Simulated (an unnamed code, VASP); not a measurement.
# Two plane-wave programs on Co

```
Co
1.0
     2.50540    0.00000    0.00000
    -1.25270    2.16974    0.00000
     0.00000    0.00000    4.08930
Co
2
Direct
  0.33333 0.66667 0.25000
  0.66667 0.33333 0.75000
```

Alike in both runs: functional PBE; k mesh 21 × 21 × 11; occupations fermi-dirac, width 0.05 eV; collinear spin.

The unnamed code relaxed the structure, and its values are those at the end. VASP's run is a single point on that final structure, the one shown.

|  | VASP | unnamed code |
| --- | --- | --- |
| version | VASP 6.6.1 | unnamed code |
| potentials or method | VASP PAW PBE potentials, release 64 (Co) | plane-wave PAW, scalar-relativistic |
| plane-wave cutoff (eV) | 520 | 420 |
| valence electrons in the cell | 18 | 34 |

```tsv
	VASP	unnamed code	unnamed code less VASP
pressure (GPa)	-5.3	-4.6	+0.72
net moment per atom (μB)	1.62	1.64	+0.014
size of the moment on the site where the two differ most (μB)	1.65	1.71	+0.066
```

Site moments also hang on the region over which each program counts them. With one functional, cell and mesh, what is left measures potentials, basis and numerics. VASP's potentials hold 18 valence electrons a cell and the unnamed code's 34, so a difference there can come from the potentials and not from the codes. The unnamed code's warnings: stress scf threshold loose.

Run times:

- unnamed code: 19 s of wall time on 1 thread of an Intel Xeon Platinum 8375C (Ice Lake), started by `dft run input.yaml --threads 1 --pin off --max-ram 3072MiB --backend cpu --events-out ev --progress --plain --runs-dir out`.

Each run was timed once on a shared host, so it is rough. The unnamed code's time covers its whole relaxation. The unnamed code was a development build.
